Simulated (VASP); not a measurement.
# PbS (Galena) (Fm-3m) in VASP: notebook

Aim: see how the results for PbS (Galena) move with the level of theory and the settings. Levels: PBE, PBEsol. Tasks: single point.

Everything below comes from runs of VASP 6.6.1. Logs are shortened: lines on timing, memory, paths and dates and some standing lists are left out, and cuts for length are marked.

## (1) The cell of the first run

The structure is cubic, space group Fm-3m (No. 225). The conventional cell has a = 5.941 Å, b = 5.941 Å, c = 5.941 Å, α = 90.00°, β = 90.00°, γ = 90.00°. Pb (site symmetry m-3m) has 6 S at 2.97 Å within 3.9 Å. S (site symmetry m-3m) has 6 Pb at 2.97 Å within 3.9 Å.

## (2) Single point, PBE

The input, INCAR:

```
SYSTEM = PbS
  PREC = Accurate
  ENCUT = 500
  EDIFF = 1E-6
  ISMEAR = 0
  SIGMA = 0.01
  LREAL = .False.
  LASPH = .True.
  NELM = 120
  ALGO = Normal
  ISIF = 2
  LWAVE = .False.
  LCHARG = .False.
  GGA = PE
  NBANDS = 17
  GGA_COMPAT = .False.
```

The input, KPOINTS:

```
Automatic mesh
0
Gamma
  4 4 4
  0 0 0
```

The input, POSCAR:

```
PbS
1.0
    0.0000000000      2.9705683225      2.9705683225
    2.9705683225      0.0000000000      2.9705683225
    2.9705683225      2.9705683225      0.0000000000
Pb S
1 1
Direct
    0.0000000000      0.0000000000      0.0000000000
    0.5000000000      0.5000000000      0.5000000000
```

Potentials or basis: VASP PAW PBE potentials, release 64 (Pb_d, S).

The run is started by

```
$ cat potpaw_PBE.64/Pb_d/POTCAR potpaw_PBE.64/S/POTCAR > POTCAR
$ mpirun -np 1 vasp_std > vasp.out
```

OUTCAR:

```text
SYSTEM = PbS
   PREC = Accurate
   ENCUT = 500
   EDIFF = 1E-6
   ISMEAR = 0
   LREAL = .False.
   LASPH = .True.
   NELM = 120
   ISIF = 2
   GGA = PE

 ion  position               nearest neighbor table
   1  0.000  0.000  0.000-   2 2.97   2 2.97   2 2.97   2 2.97   2 2.97   2 2.97
   2  0.500  0.500  0.500-   1 2.97   1 2.97   1 2.97   1 2.97   1 2.97   1 2.97

  LATTYP: Found a face centered cubic cell.
 ALAT       =     5.9411366450

  Lattice vectors:

 A1 = (   0.0000000000,   2.9705683225,   2.9705683225)
 A2 = (   2.9705683225,   0.0000000000,   2.9705683225)
 A3 = (   2.9705683225,   2.9705683225,   0.0000000000)

Analysis of symmetry for initial positions (statically):
=====================================================================
 Subroutine PRICEL returns:
 Original cell was already a primitive cell.

 Routine SETGRP: Setting up the symmetry group for a
 face centered cubic supercell.

 Subroutine GETGRP returns: Found 48 space group operations
 (whereof 48 operations were pure point group operations)
 out of a pool of 48 trial point group operations.

The static configuration has the point symmetry O_h .

Analysis of symmetry for dynamics (positions and initial velocities):
=====================================================================
 Subroutine PRICEL returns:
 Original cell was already a primitive cell.

 Routine SETGRP: Setting up the symmetry group for a
 face centered cubic supercell.

 Subroutine GETGRP returns: Found 48 space group operations
 (whereof 48 operations were pure point group operations)
 out of a pool of 48 trial point group operations.

The dynamic configuration has the point symmetry O_h .

 Subroutine INISYM returns: Found 48 space group operations
 (whereof 48 operations are pure point group operations),
 and found     1 'primitive' translations

----------------------------------------------------------------------------------------

                                     Primitive cell

  volume of cell :      52.4262

  direct lattice vectors                    reciprocal lattice vectors
     0.000000000  2.970568323  2.970568323    -0.168317960  0.168317960  0.168317960
     2.970568323  0.000000000  2.970568323     0.168317960 -0.168317960  0.168317960
     2.970568323  2.970568323  0.000000000     0.168317960  0.168317960 -0.168317960

  length of vectors
     4.201018010  4.201018010  4.201018010     0.291535258  0.291535258  0.291535258

  position of ions in fractional coordinates (direct lattice)
     0.000000000  0.000000000  0.000000000
     0.500000000  0.500000000  0.500000000

  ion indices of the primitive-cell ions
   primitive index   ion index
                 1           1
                 2           2

----------------------------------------------------------------------------------------

 KPOINTS: Automatic mesh

Automatic generation of k-mesh.
 Grid dimensions read from file:
 generate k-points for:    4    4    4

 Generating k-lattice:

  Cartesian coordinates                     Fractional coordinates (reciprocal lattice)
    -0.042079490  0.042079490  0.042079490     0.250000000  0.000000000  0.000000000
     0.042079490 -0.042079490  0.042079490     0.000000000  0.250000000  0.000000000
     0.042079490  0.042079490 -0.042079490     0.000000000  0.000000000  0.250000000

  Length of vectors
     0.072883815  0.072883815  0.072883815

  Shift w.r.t. Gamma in fractional coordinates (k-lattice)
     0.000000000  0.000000000  0.000000000

 Subroutine IBZKPT returns following result:
 ===========================================

 Found      8 irreducible k-points:

 Following reciprocal coordinates:
            Coordinates               Weight
  0.000000  0.000000  0.000000      1.000000
  0.250000  0.000000  0.000000      8.000000
  0.500000  0.000000  0.000000      4.000000
  0.250000  0.250000  0.000000      6.000000
  0.500000  0.250000  0.000000     24.000000
 -0.250000  0.250000  0.000000     12.000000
  0.500000  0.500000  0.000000      3.000000
 -0.250000  0.500000  0.250000      6.000000
   k-points           NKPTS =      8   k-points in BZ     NKDIM =      8   number of bands    NBANDS=     17
   number of dos      NEDOS =    301   number of ions     NIONS =      2
   total plane-waves  NPLWV =  32768
   dimension x,y,z NGX =    32 NGY =   32 NGZ =   32
   dimension x,y,z NGXF=    64 NGYF=   64 NGZF=   64
   ions per type =               1   1
   NGX,Y,Z   is equivalent  to a cutoff of  12.66, 12.66, 12.66 a.u.
   NGXF,Y,Z  is equivalent  to a cutoff of  25.33, 25.33, 25.33 a.u.
 SYSTEM =  PbS
   PREC   = accura    normal or accurate (medium, high low for compatibility)
   ISTART =      0    job   : 0-new  1-cont  2-samecut
   ICHARG =      2    charge: 1-file 2-atom 10-const
   ISPIN  =      1    spin polarized calculation?
   LNONCOLLINEAR =      F non collinear calculations
   LSORBIT =      F    spin-orbit coupling
   LASPH  =      T    aspherical Exc in radial PAW
   ENCUT  =  500.0 eV  36.75 Ry    6.06 a.u.   7.66  7.66  7.66*2*pi/ulx,y,z
   NELM   =    120;   NELMIN=  2; NELMDL= -5     # of ELM steps
   EDIFF  = 0.1E-05   stopping-criterion for ELM
   LREAL  =      F    real-space projection
   EDIFFG = 0.1E-04   stopping-criterion for IOM
   NSW    =      0    number of steps for IOM
   IBRION =     -1    ionic relax: 0-MD 1-quasi-New 2-CG
   NFREE  =      0    steps in history (QN), initial steepest desc. (CG)
   ISIF   =      2    stress and relaxation
   ISYM   =      2    0-nonsym 1-usesym 2-fastsym
   POTIM  = 0.5000    time-step for ionic-motion
   TEBEG  =    0.0;   TEEND  =   0.0 temperature during run
   PSTRESS=    0.0 pullay stress
   NELECT =      20.0000    total number of electrons
   NUPDOWN=      -1.0000    fix difference up-down
   EMIN   =  10.00;   EMAX   =-10.00  energy-range for DOS
   EFERMI =   0.00;   METHOD = LEGACY
   ISMEAR =     0;   SIGMA  =   0.01  broadening in eV -4-tet -1-fermi 0-gaus
   EFERMI_NEDOS =   21; number of points for ismear=-14 and -15
   IALGO  =     38    algorithm
   IMIX   =      4    mixing-type and parameters
     AMIX     =   0.40;   BMIX     =  1.00
     AMIX_MAG =   1.60;   BMIX_MAG =  1.00
  volume/ion in A,a.u.               =      26.21       176.89
  Fermi-wavevector in a.u.,A,eV,Ry     =   1.187322  2.243714 19.180598  1.409734
  Thomas-Fermi vector in A             =   2.323476
   LORBIT       =      0    0 simple, 1 ext, 2 COOP (PROOUT), +10 PAW based schemes
   GGA     = PE    functional components
   LHFCALC =     F    Hartree Fock is set to
   AEXX    =    0.0000 exact exchange contribution
   IVDW    =     0    specifies the selected vdW correction
   LEPSILON=     F    determine dielectric tensor
   LRPA    =     F    only Hartree local field effects (RPA)
 non-spin polarized calculation
 Gauss-broadening in eV      SIGMA  =   0.01
  energy-cutoff  :      500.00
  volume of cell :       52.43
 maximum number of plane-waves:      1363
 NGX is ok and might be reduce to    32
   NGX = 15   NGY = 15   NGZ = 15

 number of electron      19.9999999 magnetization

 Free energy of the ion-electron system (eV)
  ---------------------------------------------------
  ext. energy  EPLUGINS =         0.00000000
  ---------------------------------------------------
  free energy    TOTEN  =        -8.74541527 eV

  energy without entropy =       -8.74541527  energy(sigma->0) =       -8.74541527

 E-fermi :   5.8080     XC(G=0):  -9.6614

 val. band max:        5.7520458914   @ k =   0.5000   0.0000   0.0000
 cond. band min:       6.1334649400   @ k =   0.5000   0.0000   0.0000
 fundamental gap:      0.3814190486
 Fermi energy:         5.8079699311

 k-point     1 :       0.0000    0.0000    0.0000
  band No.  band energies     occupation
      1     -11.0574      2.00000
      2     -11.0574      2.00000
      3     -11.0574      2.00000
      4     -11.0410      2.00000
      5     -11.0410      2.00000
      6      -7.7962      2.00000
[... 9 lines left out ...]
     16      12.5005      0.00000
     17      14.4226      0.00000

 k-point     2 :       0.2500    0.0000    0.0000
  band No.  band energies     occupation
      1     -11.0603      2.00000
      2     -11.0603      2.00000
      3     -11.0553      2.00000
      4     -11.0307      2.00000
      5     -11.0307      2.00000
      6      -7.2975      2.00000
[... 9 lines left out ...]
     16      13.7175      0.00000
     17      17.6246      0.00000

 k-point     3 :       0.5000    0.0000    0.0000
  band No.  band energies     occupation
      1     -11.0742      2.00000
      2     -11.0742      2.00000
      3     -11.0541      2.00000
      4     -11.0091      2.00000
      5     -11.0091      2.00000
      6      -6.5669      2.00000
[... 9 lines left out ...]
     16      15.8880      0.00000
     17      16.2927      0.00000

 k-point     4 :       0.2500    0.2500    0.0000
  band No.  band energies     occupation
      1     -11.0980      2.00000
      2     -11.0698      2.00000
      3     -11.0283      2.00000
      4     -11.0282      2.00000
      5     -11.0282      2.00000
      6      -7.1104      2.00000
[... 9 lines left out ...]
     16      15.7524      0.00000
     17      15.7698      0.00000

 k-point     5 :       0.5000    0.2500    0.0000
  band No.  band energies     occupation
      1     -11.1283      2.00000
      2     -11.0586      2.00000
      3     -11.0432      2.00000
      4     -11.0193      2.00000
      5     -11.0053      2.00000
      6      -6.3732      2.00000
[... 9 lines left out ...]
     16      16.5124      0.00000
     17      17.1713      0.00000

 k-point     6 :      -0.2500    0.2500    0.0000
  band No.  band energies     occupation
      1     -11.0887      2.00000
      2     -11.0571      2.00000
      3     -11.0433      2.00000
      4     -11.0262      2.00000
      5     -11.0259      2.00000
      6      -6.6329      2.00000
[... 9 lines left out ...]
     16      15.6044      0.00000
     17      16.4687      0.00000

 k-point     7 :       0.5000    0.5000    0.0000
  band No.  band energies     occupation
      1     -11.1918      2.00000
      2     -11.0823      2.00000
      3     -11.0157      2.00000
      4     -10.9975      2.00000
      5     -10.9975      2.00000
      6      -6.1439      2.00000
[... 9 lines left out ...]
     16      18.0233      0.00000
     17      18.0384      0.00000

 k-point     8 :      -0.2500    0.5000    0.2500
  band No.  band energies     occupation
      1     -11.1485      2.00000
      2     -11.0411      2.00000
      3     -11.0411      2.00000
      4     -11.0395      2.00000
      5     -10.9975      2.00000
      6      -6.1042      2.00000
[... 9 lines left out ...]
     16      17.7394      0.00000
     17      18.0129      0.00000

------------------------ aborting loop because EDIFF is reached ----------------------------------------

  FORCE on cell =-STRESS in cart. coord.  units (eV):
  Direction    XX          YY          ZZ          XY          YZ          ZX
  --------------------------------------------------------------------------------------
  -------------------------------------------------------------------------------------
  Total        0.6370100      0.6370100      0.6370100      0.0000000      0.0000000      0.0000000
  in kB       19.4674116     19.4674116     19.4674116      0.0000000      0.0000000      0.0000000
  external PRESSURE =      19.4674116 kB  Pullay stress =       0.0000000 kB

 VOLUME and BASIS-vectors are now :
 -----------------------------------------------------------------------------
  energy-cutoff  :      500.00
  volume of cell :       52.43
      direct lattice vectors                 reciprocal lattice vectors
     0.000000000  2.970568323  2.970568323    -0.168317960  0.168317960  0.168317960
     2.970568323  0.000000000  2.970568323     0.168317960 -0.168317960  0.168317960
     2.970568323  2.970568323  0.000000000     0.168317960  0.168317960 -0.168317960

 POSITION                                       TOTAL-FORCE (eV/Angst)
 -----------------------------------------------------------------------------------
      0.00000      0.00000      0.00000        -0.000000      0.000000      0.000000
      2.97057      2.97057      2.97057         0.000000     -0.000000     -0.000000
 -----------------------------------------------------------------------------------
    total drift:                                0.000000     -0.000000     -0.000000

  FREE ENERGIE OF THE ION-ELECTRON SYSTEM (eV)
  ---------------------------------------------------
  free  energy   TOTEN  =        -8.7454152717 eV

  energy  without entropy=       -8.7454152717  energy(sigma->0) =       -8.74541527
```

Run time: 12 s. Hardware: 1 thread of Intel Xeon 8259CL, shared host; peak memory 0.17 GiB.

Results:

- Free energy: -8.7454 eV
- Pressure: 1.9 GPa
- Band gap on the k mesh: 0.38 eV, direct

Caveat: the k points lie up to 0.46 Å⁻¹ apart; spin-orbit coupling is left out, which moves the levels of the heavy elements. A k mesh can miss the band edges.

## (3) Single point, PBEsol

The input, INCAR:

```
  PREC = Accurate
  ENCUT = 500
  EDIFF = 1E-6
  ISMEAR = 0
  SIGMA = 0.01
  LREAL = False
  LASPH = True
  NELM = 120
  ALGO = Normal
  ISIF = 2
  LWAVE = False
  LCHARG = True
  GGA = PS
  LELF = True
  LVHAR = True
  NBANDS = 17
  GGA_COMPAT = False
```

The input, KPOINTS:

```
regular mesh
0
Gamma
  4 4 4
```

POSCAR is that of step 2.

Potentials or basis: VASP PAW PBE potentials, release 64 (Pb_d, S).

The run is started by

```
$ cat potpaw_PBE.64/Pb_d/POTCAR potpaw_PBE.64/S/POTCAR > POTCAR
$ mpirun -np 1 vasp_std > vasp.out
```

OUTCAR:

```text
PREC = Accurate
   ENCUT = 500
   EDIFF = 1E-6
   ISMEAR = 0
   LREAL = False
   LASPH = True
   NELM = 120
   ISIF = 2
   GGA = PS

 ion  position               nearest neighbor table
   1  0.000  0.000  0.000-   2 2.97   2 2.97   2 2.97   2 2.97   2 2.97   2 2.97
   2  0.500  0.500  0.500-   1 2.97   1 2.97   1 2.97   1 2.97   1 2.97   1 2.97

  LATTYP: Found a face centered cubic cell.
 ALAT       =     5.9411366450

  Lattice vectors:

 A1 = (   0.0000000000,   2.9705683225,   2.9705683225)
[... 328 lines left out ...]
------------------------ aborting loop because EDIFF is reached ----------------------------------------

  FORCE on cell =-STRESS in cart. coord.  units (eV):
  Direction    XX          YY          ZZ          XY          YZ          ZX
  --------------------------------------------------------------------------------------
  -------------------------------------------------------------------------------------
  Total       -0.3538502     -0.3538502     -0.3538502      0.0000000      0.0000000     -0.0000000
  in kB      -10.8138764    -10.8138764    -10.8138764      0.0000000      0.0000000     -0.0000000
  external PRESSURE =     -10.8138764 kB  Pullay stress =       0.0000000 kB

 VOLUME and BASIS-vectors are now :
 -----------------------------------------------------------------------------
  energy-cutoff  :      500.00
  volume of cell :       52.43
      direct lattice vectors                 reciprocal lattice vectors
     0.000000000  2.970568323  2.970568323    -0.168317960  0.168317960  0.168317960
     2.970568323  0.000000000  2.970568323     0.168317960 -0.168317960  0.168317960
     2.970568323  2.970568323  0.000000000     0.168317960  0.168317960 -0.168317960

 POSITION                                       TOTAL-FORCE (eV/Angst)
 -----------------------------------------------------------------------------------
      0.00000      0.00000      0.00000         0.000000      0.000000     -0.000000
      2.97057      2.97057      2.97057         0.000000      0.000000      0.000000
 -----------------------------------------------------------------------------------
    total drift:                                0.000000     -0.000000     -0.000000

  FREE ENERGIE OF THE ION-ELECTRON SYSTEM (eV)
  ---------------------------------------------------
  free  energy   TOTEN  =        -9.4403367812 eV

  energy  without entropy=       -9.4403367812  energy(sigma->0) =       -9.44033678
```

OSZICAR:

```text
N       E                     dE             d eps       ncg     rms          rms(c)
DAV:   1     0.157939875342E+03    0.15794E+03   -0.94086E+03   280   0.120E+03
DAV:   2     0.177003374038E+01   -0.15617E+03   -0.15134E+03   282   0.302E+02
DAV:   3    -0.957872556277E+01   -0.11349E+02   -0.11297E+02   372   0.877E+01
DAV:   4    -0.984099124041E+01   -0.26227E+00   -0.26214E+00   318   0.148E+01
DAV:   5    -0.984882546678E+01   -0.78342E-02   -0.78338E-02   423   0.227E+00    0.425E+00
DAV:   6    -0.944410156972E+01    0.40472E+00   -0.12245E+00   418   0.756E+00    0.293E+00
DAV:   7    -0.944084637621E+01    0.32552E-02   -0.10332E-01   334   0.163E+00    0.161E+00
DAV:   8    -0.944051765493E+01    0.32872E-03   -0.11026E-02   318   0.106E+00    0.184E-01
DAV:   9    -0.944026369452E+01    0.25396E-03   -0.21909E-03   438   0.350E-01    0.802E-02
DAV:  10    -0.944033821243E+01   -0.74518E-04   -0.17644E-04   309   0.807E-02    0.435E-02
DAV:  11    -0.944033670723E+01    0.15052E-05   -0.19755E-05   373   0.449E-02    0.827E-03
DAV:  12    -0.944033678117E+01   -0.73941E-07   -0.86761E-07   283   0.120E-02
   1 F= -.94403368E+01 E0= -.94403368E+01  d E =-.744960E-37
```

stdout:

```text
POSCAR found type information on POSCAR PbS
 POSCAR found :  2 types and       2 ions
 scaLAPACK will be used
 -----------------------------------------------------------------------------
|                                                                             |
|                                                                             |
|     You enforced a specific xc type in the INCAR file but a different       |
|     I HOPE YOU KNOW WHAT YOU ARE DOING!                                     |
|                                                                             |
 -----------------------------------------------------------------------------

 LDA part: xc-table for (Slater+PW92), standard interpolation
 POSCAR, INCAR and KPOINTS ok, starting setup
 FFT: planning ... GRIDC
 FFT: planning ... GRID_SOFT
 FFT: planning ... GRID
 WAVECAR not read
 entering main loop
```

It took 13 s on 1 thread of Intel Xeon 8259CL, shared host; peak memory 0.17 GiB.

What came out:

- Free energy: -9.4403 eV
- Pressure: -1.1 GPa
- Band gap on the k mesh: 0.27 eV, direct

Caveat: the k points lie up to 0.46 Å⁻¹ apart; the PAW data sets were made with another functional, which shifts forces and pressure a little; spin-orbit coupling is left out, which moves the levels of the heavy elements. A k mesh can miss the band edges.

(Part 1 of 2 ends here.)
